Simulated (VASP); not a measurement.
# Sn2HO2 in VASP: single point with PBE+D3(BJ)

Aim: the single point of Sn2HO2 with PBE+D3(BJ).

Program: VASP 6.6.1. These are calculated values, not measurements. Logs are shortened: lines on timing, memory, paths and dates and some standing lists are left out, and cuts for length are marked.

## Step 1: The cell of the first run

The cell holds a slab with vacuum, 5 atoms: a = 3.820 Å, b = 3.820 Å, c = 17.863 Å, α = 90.00°, β = 90.00°, γ = 90.00°.

## Step 2: Single point, PBE+D3(BJ), collinear spin

File INCAR:

```
SYSTEM = Sn2HO2
  PREC = Accurate
  ENCUT = 520
  EDIFF = 1E-6
  ISMEAR = 0
  SIGMA = 0.05
  LREAL = .FALSE.
  LASPH = .TRUE.
  NELM = 150
  ALGO = Normal
  ISIF = 2
  LWAVE = .FALSE.
  LCHARG = .FALSE.
  ISPIN = 2
  MAGMOM = 0 0 0 0 1
  LORBIT = 11
  LDIPOL = .TRUE.
  IDIPOL = 3
  DIPOL = 0.5 0.5 0.316
  GGA = PE
  IVDW = 12
  NBANDS = 32
```

File KPOINTS:

```
Automatic mesh
0
G
  7 7 1
  0 0 0
```

File POSCAR:

```
Sn2HO2
1.0
    3.8201526300      0.0002954461      0.0000000000
   -0.0003145178      3.8201526285      0.0000000000
    0.0000000000      0.0000000000     17.8630377374
Sn O H
2 2 1
Direct
    0.9999452828      0.9999452828      0.2239260790
    0.4999452828      0.4999452828      0.3562125228
    0.9999460977      0.4999460977      0.2900693009
    0.4999460977      0.9999460977      0.2900693009
    0.7499452828      0.8749452828      0.4178357367
```

Potentials or basis: VASP PAW PBE potentials, release 64 (Sn_d, O, H).

Command:

```console
$ cat potpaw_PBE.64/Sn_d/POTCAR potpaw_PBE.64/O/POTCAR potpaw_PBE.64/H/POTCAR > POTCAR
$ mpirun -np 1 vasp_std > vasp.out
```

OUTCAR:

```text
SYSTEM = Sn2HO2
   PREC = Accurate
   ENCUT = 520
   EDIFF = 1E-6
   ISMEAR = 0
   LREAL = .FALSE.
   LASPH = .TRUE.
   NELM = 150
   ISIF = 2
   ISPIN = 2
   LORBIT = 11
   GGA = PE
   IVDW = 12
 IVDW          = 12

 ion  position               nearest neighbor table
   1  1.000  1.000  0.224-   4 2.25   3 2.25   4 2.25   3 2.25   2 3.59   2 3.59   2 3.59   2 3.59

   2  0.500  0.500  0.356-   5 2.04   3 2.25   4 2.25   3 2.25   4 2.25   1 3.59   1 3.59   1 3.59
                             1 3.59
   3  1.000  0.500  0.290-   2 2.25   1 2.25   2 2.25   1 2.25
   4  0.500  1.000  0.290-   1 2.25   2 2.25   1 2.25   2 2.25
   5  0.750  0.875  0.418-   2 2.04

  LATTYP: Found a simple tetragonal cell.
 ALAT       =     3.8201526414
 C/A-ratio  =     4.6760010434

  Lattice vectors:

 A1 = (   3.8201526300,   0.0002954461,   0.0000000000)
 A2 = (  -0.0003145178,   3.8201526285,   0.0000000000)
 A3 = (   0.0000000000,   0.0000000000,  17.8630377374)

Analysis of symmetry for initial positions (statically):
=====================================================================
 Subroutine PRICEL returns:
 Original cell was already a primitive cell.

 Routine SETGRP: Setting up the symmetry group for a
 simple tetragonal supercell.

 Subroutine GETGRP returns: Found  1 space group operations
 (whereof  1 operations were pure point group operations)
 out of a pool of 16 trial point group operations.

The static configuration has the point symmetry C_1 .

Analysis of symmetry for dynamics (positions and initial velocities):
=====================================================================
 Subroutine PRICEL returns:
 Original cell was already a primitive cell.

 Routine SETGRP: Setting up the symmetry group for a
 simple tetragonal supercell.

 Subroutine GETGRP returns: Found  1 space group operations
 (whereof  1 operations were pure point group operations)
 out of a pool of 16 trial point group operations.

The dynamic configuration has the point symmetry C_1 .

Analysis of structural, dynamic, and magnetic symmetry:
=====================================================================
 Subroutine PRICEL returns:
 Original cell was already a primitive cell.

 Routine SETGRP: Setting up the symmetry group for a
 simple tetragonal supercell.

 Subroutine GETGRP returns: Found  1 space group operations
 (whereof  1 operations were pure point group operations)
[... 144 lines left out ...]

 dipolmoment           0.000000      0.000000     -0.014894 electrons x Angstroem

 number of electron      40.9999985 magnetization       0.1059632

 dipolmoment           0.000000      0.000000      0.067757 electrons x Angstroem

 Free energy of the ion-electron system (eV)
  ---------------------------------------------------
  ext. energy  EPLUGINS =         0.00000000
  ---------------------------------------------------
  free energy    TOTEN  =       -24.31970940 eV

  energy without entropy =      -24.31715585  energy(sigma->0) =      -24.31843263

 E-fermi :  -1.3331     XC(G=0):  -3.6773

 val. band max:       -1.3389598088   @ k =   0.0000   0.2857   0.0000
 cond. band min:      -1.3027658394   @ k =  -0.4286   0.1429   0.0000
 fundamental gap:      0.0361939694
 Fermi energy:        -1.3330544848

 spin component 1

 k-point     1 :       0.0000    0.0000    0.0000
  band No.  band energies     occupation
      1     -23.2375      1.00000
      2     -22.9571      1.00000
      3     -22.9367      1.00000
      4     -22.8870      1.00000
      5     -22.8588      1.00000
      6     -22.8453      1.00000
[... 829 lines left out ...]
     31       7.1252      0.00000
     32       7.3036      0.00000

 [... further k-points ...]

 spin component 2

 k-point     1 :       0.0000    0.0000    0.0000
  band No.  band energies     occupation
      1     -23.2314      1.00000
      2     -22.9489      1.00000
      3     -22.9284      1.00000
      4     -22.8802      1.00000
      5     -22.8520      1.00000
      6     -22.8418      1.00000
[... 829 lines left out ...]
     31       7.1356      0.00000
     32       7.3130      0.00000

 [... further k-points ...]

------------------------ aborting loop because EDIFF is reached ----------------------------------------

 vacuum level on the upper side and lower side of the slab       (xc-potential included)         0.406        -0.410

 Edisp (eV)   -0.62020

 E8    (eV) :    -0.2706

  FORCE on cell =-STRESS in cart. coord.  units (eV):
  Direction    XX          YY          ZZ          XY          YZ          ZX
  --------------------------------------------------------------------------------------
  -------------------------------------------------------------------------------------
  Total      -1.46644    -1.90423     0.51191    -0.40174     0.08118    -0.07535
  in kB      -9.01277   -11.70345     3.14623    -2.46908     0.49892    -0.46308
  external pressure =       -5.86 kB  Pullay stress =        0.00 kB

 VOLUME and BASIS-vectors are now :
 -----------------------------------------------------------------------------
  energy-cutoff  :      520.00
  volume of cell :      260.69
      direct lattice vectors                 reciprocal lattice vectors
     3.820152630  0.000295446  0.000000000     0.261769644  0.000021552  0.000000000
    -0.000314518  3.820152628  0.000000000    -0.000020245  0.261769644  0.000000000
     0.000000000  0.000000000 17.863037737     0.000000000  0.000000000  0.055981520

 POSITION                                       TOTAL-FORCE (eV/Angst)
 -----------------------------------------------------------------------------------
      3.81963      3.82024      4.00000         0.027354     -0.025771      0.077487
      1.90971      1.91001      6.36304         0.654648      0.176963      0.612370
      3.81979      1.91017      5.18152        -0.000929     -0.029029      0.036356
      1.90956      3.82009      5.18152        -0.323375     -0.052684     -0.708947
      2.86463      3.34265      7.46382        -0.357697     -0.069479     -0.017267
 -----------------------------------------------------------------------------------
    total drift:                               -0.000061     -0.000040      0.001207

  FREE ENERGIE OF THE ION-ELECTRON SYSTEM (eV)
  ---------------------------------------------------
  free  energy   TOTEN  =       -24.9399055003 eV

  energy  without entropy=      -24.9373519515  energy(sigma->0) =      -24.93862873

 vacuum level on the upper side and lower side of the slab         3.592         2.752

 total charge

# of ion       s       p       d       tot
------------------------------------------
    1        1.277   0.768  10.054  12.099
    2        1.162   0.803  10.083  12.047
    3        1.578   3.415   0.000   4.994
    4        1.578   3.424   0.000   5.002
    5        0.453   0.004   0.000   0.458
--------------------------------------------------
tot          6.048   8.414  20.137  34.600

 magnetization (x)

# of ion       s       p       d       tot
------------------------------------------
    1        0.000  -0.000   0.000   0.000
    2        0.017   0.007   0.002   0.026
    3        0.000   0.009   0.000   0.010
    4        0.000   0.008   0.000   0.008
    5        0.018   0.000   0.000   0.018
--------------------------------------------------
tot          0.036   0.023   0.002   0.061
```

OSZICAR:

```text
N       E                     dE             d eps       ncg     rms          rms(c)
DAV:   1     0.385724855305E+03    0.38572E+03   -0.19211E+04  3456   0.122E+03
DAV:   2     0.379915537349E+02   -0.34773E+03   -0.33382E+03  3520   0.330E+02
DAV:   3    -0.246159536970E+02   -0.62608E+02   -0.61228E+02  4080   0.147E+02
[... 19 lines left out ...]
DAV:  23    -0.243196873513E+02    0.27660E-05   -0.26638E-06  3032   0.547E-03    0.119E-03
DAV:  24    -0.243196928522E+02   -0.55009E-05   -0.87548E-07  2872   0.348E-03    0.714E-04
DAV:  25    -0.243197059202E+02   -0.13068E-04   -0.70648E-07  2800   0.269E-03    0.487E-04
DAV:  26    -0.243197084674E+02   -0.25472E-05   -0.25007E-07  2904   0.204E-03    0.397E-04
DAV:  27    -0.243197093997E+02   -0.93226E-06   -0.14374E-07  2624   0.175E-03
   1 F= -.24939906E+02 E0= -.24938629E+02  d E =-.255355E-02  mag=     0.1060
```

Run time: 16 min. Hardware: 1 thread of Intel Xeon 8481C, shared host; peak memory 0.59 GiB.

Results:

| Item | Value |
| --- | --- |
| Free energy | -24.9399 eV |
| Largest force | 0.914 eV/Å |
| Net moment | 0.11 μB per cell |
| Site moments | Sn +0.00, +0.03; O +0.01; H +0.02 μB |
| Valence electrons inside the program's atomic spheres | Sn 12.10, 12.05; O 4.99, 5.00; H 0.46 |
| Dispersion energy per atom | -0.124 eV |

Forces in eV/Å, atoms in the order of the input:
```
Sn   0.027 -0.026  0.077
Sn   0.655  0.177  0.612
O   -0.001 -0.029  0.036
O   -0.323 -0.053 -0.709
H   -0.358 -0.069 -0.017
```

Caveat: spin-orbit coupling is left out, which moves the levels of the heavy elements.
